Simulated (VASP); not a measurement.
# Al8H: single point with PBE

Al8H, a slab with vacuum:

```xyz
18
Lattice="5.7143 0.0000 0.0000 0.0000 8.0812 0.0000 0.0000 0.0000 22.2438" Properties=species:S:1:pos:R:3 pbc="T T T"
Al    1.4286    2.0203    4.0000
Al    1.4286    6.0609    4.0000
Al    4.2857    2.0203    4.0000
Al    4.2857    6.0609    4.0000
Al    0.0000    0.0000    5.4286
Al    0.0000    4.0406    5.4286
Al    2.8572    0.0000    5.4286
Al    2.8572    4.0406    5.4286
Al    1.4286    2.0203    6.9016
Al    1.4286    6.0609    6.9016
Al    4.2857    2.0203    6.9016
Al    4.2857    6.0609    6.9016
Al    0.0000    0.0000    8.2438
Al    0.0000    4.0406    8.2438
Al    2.8572    0.0000    8.2438
Al    2.8572    4.0406    8.2438
H     4.2857   -0.4595    8.6938
H     4.2857    0.4595    8.6938
```

* Program: VASP 6.6.1
* Task: single point
* Functional: PBE
* Potentials or basis: VASP PAW PBE potentials, release 64 (Al, H)
* Cutoff: 520 eV
* k mesh: 5 × 4 × 1
* Occupations: gaussian, width 0.1 eV
* Spin: no spin polarisation
* Dipole correction: yes
* Further INCAR settings: LREAL = Auto; ALGO = Fast; EDIFF = 1e-06; NBANDS = 40

```json
{
  "Largest force": "4.673 eV/Å",
  "Band gap on the k mesh": "zero (bands 25 and 26 overlap by 0.48 eV)"
}
```

Forces on the atoms (eV/Å):
```
Al   0.000  0.006  0.248
Al   0.000 -0.006  0.248
Al   0.000 -0.019  0.220
Al   0.000  0.019  0.220
Al   0.101  0.000 -0.141
Al   0.126  0.000 -0.264
Al  -0.101  0.000 -0.141
Al  -0.126  0.000 -0.264
Al   0.000  0.106 -0.087
Al   0.000 -0.106 -0.087
Al   0.000 -0.012  0.141
Al   0.000  0.012  0.141
Al   4.436  0.000 -1.470
Al  -0.077  0.000 -0.001
Al  -4.436  0.000 -1.470
Al   0.077  0.000 -0.001
H    0.000 -3.921  1.355
H    0.000  3.921  1.355
```

Levels at points of the mesh, in eV from the Fermi level:
```tsv
k point	band 21	band 22	band 23	band 24	band 25	band 26	band 27	band 28	band 29	band 30
(0.00, 0.00, 0.00)	-1.58	-1.26	-0.94	-0.61	-0.50	-0.32	-0.17	0.70	0.86	1.26
(0.00, 0.50, 0.00)	-1.10	-0.99	-0.98	-0.90	-0.50	-0.22	0.04	0.23	0.25	1.10
```

Run time: 16 min on 1 thread of Oxide Virtual Turin-like Processor (shared host), peak memory 0.88 GiB.
